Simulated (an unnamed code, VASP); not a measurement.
## Zn2S: VASP beside the unnamed code

```xyz
9
Lattice="7.0814 0.0000 0.0000 -3.5407 6.1326 0.0000 0.0000 0.0000 3.6614" Properties=species:S:1:pos:R:3 pbc="T T T"
Zn    1.9603    0.0000    0.0000
Zn    2.5606    4.4350    0.0000
Zn   -0.9801    1.6976    0.0000
Zn    4.1953    0.0000    1.8307
Zn    1.4430    2.4994    1.8307
Zn   -2.0976    3.6332    1.8307
S     0.0000    4.0884    0.0000
S     3.5407    2.0442    0.0000
S     0.0000    0.0000    1.8307
```

Alike in both runs: functional PBE; k mesh 3 × 3 × 6; occupations gaussian, width 0.1 eV; no spin polarisation.

The unnamed code relaxed the structure, and its values are those at the end. VASP's run is a single point on that final structure, the one shown.

|  | VASP | unnamed code |
| --- | --- | --- |
| version | VASP 6.6.1 | unnamed code |
| potentials or method | VASP PAW PBE potentials, release 64 (Zn, S), cutoff 500 eV | scalar-relativistic, plane waves, PAW |
| valence electrons in the cell | 90 | 90 |

|  | VASP | unnamed code | unnamed code less VASP |
| --- | --- | --- | --- |
| gap on the k mesh at the Fermi level (eV) | none | none | - |
| pressure (GPa) | 0.0 | -0.1 | -0.06 |
| rms of the force components (eV/Å) | 0.003 | 0.004 | +0.0004 |

A gap of «none» marks a metal or a gap that the smearing closes.

Cost of the runs:

- unnamed code: 91 s of wall time on 1 thread of an Arm Neoverse V2, started by `dft run input.yaml --threads 1 --pin off --max-ram 2560MiB --backend cpu --events-out ev --progress --plain --runs-dir out`.

Each time is that of a single run on a shared host, so it is rough. The unnamed code's time covers its whole relaxation, of 9 steps. The unnamed code was a development build. These times show the scale of the cost.
